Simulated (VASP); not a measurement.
Crystal: Be7Te.

```
Be Te
1.0
     5.06244    0.00000    0.00000
    -2.53122    4.38420    0.00000
     0.00000    0.00000    4.62023
Be Te
7 1
Direct
  0.32371 0.00000 0.50000
  0.00000 0.32371 0.50000
  0.67629 0.67629 0.50000
  0.67629 0.00000 0.50000
  0.00000 0.67629 0.50000
  0.32371 0.32371 0.50000
  0.00000 0.00000 0.50000
  0.00000 0.00000 0.00000
```

The cell was generated, and may not be a known phase.

- Program: VASP 6.6.1
- Task: relaxation of cell and atoms
- Functional: PBE
- Potentials or basis: VASP PAW PBE potentials, release 64 (Be, Te)
- Cutoff: 600 eV
- k mesh: 4 × 4 × 4
- Occupations: gaussian, width 0.2 eV
- Spin: no spin polarisation

At the start: pressure 52.7 GPa; volume 12.82 Å³/atom.

Task: How do energy, volume and symmetry change on relaxing?

Result: Over 9 steps the energy falls by 1291.4 meV/atom and the volume is 21.59 Å³/atom (+68.4 %); space group P6/mmm (No. 191, to 0.1 Å) before and after.

Step by step:
| step | energy change (eV) | largest force (eV/Å) | pressure (GPa) | volume (Å³) |
| --- | --- | --- | --- | --- |
| 1 | 0.0000 | 6.0168 | 52.73 | 102.54 |
| 2 | -4.0924 | 9.7983 | 6.36 | 176.56 |
| 3 | -7.3122 | 5.0803 | 14.76 | 136.25 |
| 4 | -10.0122 | 0.2305 | -2.80 | 190.11 |
| 5 | -10.2873 | 0.2161 | -0.03 | 172.58 |
| 6 | -10.2868 | 0.2504 | 0.14 | 171.81 |
| 7 | -10.3131 | 0.1215 | 0.48 | 170.97 |
| 8 | -10.3207 | 0.0124 | 0.84 | 170.14 |
| 9 | -10.3313 | 0.0286 | 0.39 | 172.69 |

Final structure:
```cif
data_structure
_symmetry_space_group_name_H-M 'P 1'
_symmetry_Int_Tables_number 1
_cell_length_a 6.3270
_cell_length_b 6.3270
_cell_length_c 4.9813
_cell_angle_alpha 90.000
_cell_angle_beta 90.000
_cell_angle_gamma 120.000
_cell_volume 172.69
loop_
_atom_site_label
_atom_site_type_symbol
_atom_site_fract_x
_atom_site_fract_y
_atom_site_fract_z
_atom_site_occupancy
Be1 Be 0.33737 0.00000 0.50000 1
Be2 Be 0.00000 0.33737 0.50000 1
Be3 Be 0.66263 0.66263 0.50000 1
Be4 Be 0.66263 0.00000 0.50000 1
Be5 Be 0.00000 0.66263 0.50000 1
Be6 Be 0.33737 0.33737 0.50000 1
Be7 Be 0.00000 0.00000 0.50000 1
Te1 Te 0.00000 0.00000 0.00000 1
```

Caveat: the volume moved by over 15 % at a fixed basis, so the end points are rough.

Time and hardware: the PBE cell relaxation behind this (8 atoms in its input) took 8.6 min of wall time on one MPI rank of Intel Xeon 8481C. The command was `mpirun -np 1 vasp_std > vasp.out`. The host was shared, so the time is rough.
